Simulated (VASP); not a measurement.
Crystal: HoO.

```xyz
2
Lattice="3.0640 0.0000 0.0000 -1.5320 2.6535 0.0000 0.0000 0.0000 2.9903" Properties=species:S:1:pos:R:3 pbc="T T T"
Ho    0.0000    0.0000    0.0000
O     1.5320    0.8845    1.4952
```

Base run:

```yaml
Program: VASP 6.6.1
Functional: LDA
Potentials_or_basis: VASP PAW PBE potentials, release 64 (Ho, O)
Cutoff: 600 eV
k_mesh: 7 × 7 × 6
Occupations: gaussian, width 0.05 eV
Spin: collinear spin, ferromagnetic start
Starting_moments: "[4.3, 0.05] μB"
Fixed_moment: 4.4 μB
Hubbard_terms: Ho f U = 1.0 eV
```

Its results: pressure 20.3 GPa; site moments Ho +4.03; O +0.02 μB.

**Question.** The run is repeated on the same cell with these changes: fixed moment from 4.4 μB to 2 μB; moments at the start from [4.3, 0.05] to [2.0, 0.0]. What comes out?

**Answer.** Pressure 17.3 GPa; site moments Ho +2.12; O -0.00 μB.

Caveats: the magnetic or orbital state may not be the lowest; the PAW data sets were made with another functional, which shifts forces and pressure a little; the total moment is fixed, so each spin has its own Fermi level and the state may be an excited one; the cell stands under pressure (at least some runs); the stress differs along the axes, from 10 to 21 GPa (at least some runs).

Of two timed runs behind this (LDA+U single point; inputs of 2 atoms), the shorter took 41 s of wall time and the longer 3.2 min, on one MPI rank of AMD EPYC (Zen 3) or Intel Xeon (Emerald Rapids). Launch command: `mpirun -np 1 vasp_std > vasp.out`. The hosts were shared with other jobs.
